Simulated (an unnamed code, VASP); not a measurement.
**One calculation of ZrS2, two programs**

```
Zr S
1.0
     1.84269   -3.19163    0.00000
     0.00000    0.00000   -6.75948
    11.60894    5.42577    0.00000
Zr S
4 8
Cartesian
  10.5956 6.1174 0.0000
  3.2249 -0.2659 0.0000
  5.0676 2.9258 0.0000
  8.7530 2.9258 0.0000
  1.3822 -1.3297 -5.3112
  3.2249 1.8619 -5.3112
  6.9103 1.8619 -5.3112
  8.7530 5.0535 -5.3112
  1.3822 0.7980 -1.4482
  5.0676 0.7980 -1.4482
  6.9103 3.9896 -1.4482
  10.5956 3.9896 -1.4482
```

Alike in both runs: task single point; functional PBE; k mesh 7 × 4 × 2; occupations gaussian, width 0.05 eV; no spin polarisation.

|  | VASP | unnamed code |
| --- | --- | --- |
| version | VASP 6.6.1 | unnamed code |
| potentials or method | VASP PAW PBE potentials, release 64 (Zr_sv, S), cutoff 500 eV | scalar-relativistic, plane waves, PAW |
| valence electrons in the cell | 96 | 96 |

|  | VASP | unnamed code | unnamed code less VASP |
| --- | --- | --- | --- |
| gap on the k mesh at the Fermi level (eV) | 1.11 | 1.11 | 0.000 |
| least direct gap on the mesh (eV) | 1.13 | 1.13 | 0.000 |
| pressure (GPa) | 4.7 | 4.7 | +0.07 |
| traceless stress, the component that is largest in VASP (GPa) | 6.45 | 6.48 | +0.036 |
| rms of the force components (eV/Å) | 3.278 | 3.296 | +0.0173 |

Atom by atom the forces differ by 0.018 eV/Å (rms over components).

Run times:

|  | VASP | unnamed code |
| --- | --- | --- |
| wall time | not given | 18 s |
| run on | 1 core | 2 threads |
| processor | Intel Xeon 8259CL | Intel Xeon Platinum 8124M (Skylake/Cascade Lake) |
| launch command | `mpirun -np 1 vasp_std > vasp.out` | `dft run input.yaml --threads 2 --pin off --max-ram 5120MiB --backend cpu --events-out ev --progress --plain --runs-dir out` |

Each run was timed once on a shared host, so it is rough. A time includes anything else that the run computed. The unnamed code was a development build. These times show the scale of the cost.
